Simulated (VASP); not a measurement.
Set up this calculation in VASP 6.6.1, as the native input.

| Quantity | Value |
| --- | --- |
| Task | relaxation of cell and atoms |
| Functional | PBE |
| Potentials or basis | VASP PAW PBE potentials, release 64 (Cd, Te) |
| Cutoff | 500 eV |
| k mesh | 10 × 10 × 10 |
| Occupations | gaussian, width 0.02 eV |
| Spin | no spin polarisation |
| Dipole correction | no |
| Further INCAR settings | ALGO = Normal; EDIFF = 1e-07; IBRION = 2; EDIFFG = -0.002; NSW = 100; ISIF = 3 |

The structure of CdTe lies in POSCAR:

```
CdTe
1.0
    0.0000000000      3.3092551150      3.3092551150
    3.3092551150      0.0000000000      3.3092551150
    3.3092551150      3.3092551150      0.0000000000
Cd Te
1 1
Direct
    0.0000000000      0.0000000000      0.0000000000
    0.2500000000      0.2500000000      0.2500000000
```

The input as run:

INCAR

```
SYSTEM = CdTe
PREC = Accurate ; ENCUT = 500
EDIFF = 1E-7 ; ISMEAR = 0
SIGMA = 0.02 ; LREAL = .FALSE.
LASPH = .TRUE. ; NELM = 120
ALGO = Normal ; ISIF = 3
LWAVE = .FALSE. ; LCHARG = .FALSE.
GGA = PE ; IBRION = 2
NSW = 100 ; EDIFFG = -0.002
GGA_COMPAT = .FALSE. ; NELMIN = 4
```

KPOINTS

```
regular mesh
0
G
  10 10 10
  0 0 0
```

Potentials or basis: VASP PAW PBE potentials, release 64 (Cd, Te).

Run with:

```bash
$ cat potpaw_PBE.64/Cd/POTCAR potpaw_PBE.64/Te/POTCAR > POTCAR
$ mpirun -np 1 vasp_std > vasp.out
```

It gave:

```json
{"Relaxed volume": "36.34 Å³/atom", "Relaxed cell": "a = 4.684 Å, b = 4.684 Å, c = 4.684 Å, α = 60.00°, β = 60.00°, γ = 60.00°", "Space group after relaxing (to 0.1 Å)": "F-43m (No. 216)", "Energy gained by relaxing": "0.0 meV/atom", "Ionic steps": "3", "Pressure after relaxing": "0.0 GPa", "Band gap on the k mesh": "0.57 eV"}
```

Caveat: semilocal functionals underestimate gaps, and a narrow one can read as zero; spin-orbit coupling is left out, which moves the levels of the heavy elements.

Wall time 65 s on 1 thread of Intel(R) Xeon(R) Processor (Emerald Rapids) (shared host), peak memory 0.24 GiB.
